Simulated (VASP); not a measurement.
Set up this calculation in VASP 6.6.1, as the native input.

```
Task                   : single point
Functional             : LDA
Potentials or basis    : VASP PAW LDA potentials, release 64 (Pb_d)
Cutoff                 : 520 eV
k mesh                 : 8 × 8 × 8
Occupations            : fermi-dirac, width 0.05 eV
Spin                   : no spin polarisation
Dipole correction      : no
Further INCAR settings : ALGO = Normal; EDIFF = 1e-06; NBANDS = 13
```

The structure of Pb lies in POSCAR:

```
Pb
1.0
    0.0000000000      2.4440636160      2.4440636160
    2.4440636160      0.0000000000      2.4440636160
    2.4440636160      2.4440636160      0.0000000000
Pb
1
Direct
    0.0000000000      0.0000000000      0.0000000000
```

The input as run:

INCAR

```
PREC     = Accurate       # precision mode
ENCUT    = 520            # plane-wave cutoff, eV
EDIFF    = 1E-6           # SCF threshold, eV
ISMEAR   = -1             # smearing method
SIGMA    = 0.05           # smearing width, eV
LREAL    = False          # projectors in reciprocal space
LASPH    = True           # aspherical terms in the spheres
NELM     = 80             # most SCF steps
ALGO     = Normal         # electronic algorithm
ISIF     = 2              # what is computed and relaxed
LWAVE    = False          # write WAVECAR
LCHARG   = True           # write CHGCAR
GGA      = CA             # functional
LELF     = True           # ELF
LVHAR    = True         
NBANDS   = 13             # bands
```

KPOINTS

```
regular mesh
0
Gamma
  8 8 8
```

Potentials or basis: VASP PAW LDA potentials, release 64 (Pb_d).

Launch:

```sh
$ cat potpaw_LDA.64/Pb_d/POTCAR > POTCAR
$ mpirun -np 1 vasp_std > vasp.out
```

It gave:

```json
{
  "Pressure": "0.1 GPa",
  "Band gap on the k mesh": "zero (bands 7 and 8 overlap by 9.10 eV)"
}
```

Caveat: spin-orbit coupling is left out, which moves the levels of the heavy elements.

Wall time 16 s on 1 thread of Oxide Virtual Turin-like Processor (shared host), peak memory 0.11 GiB.
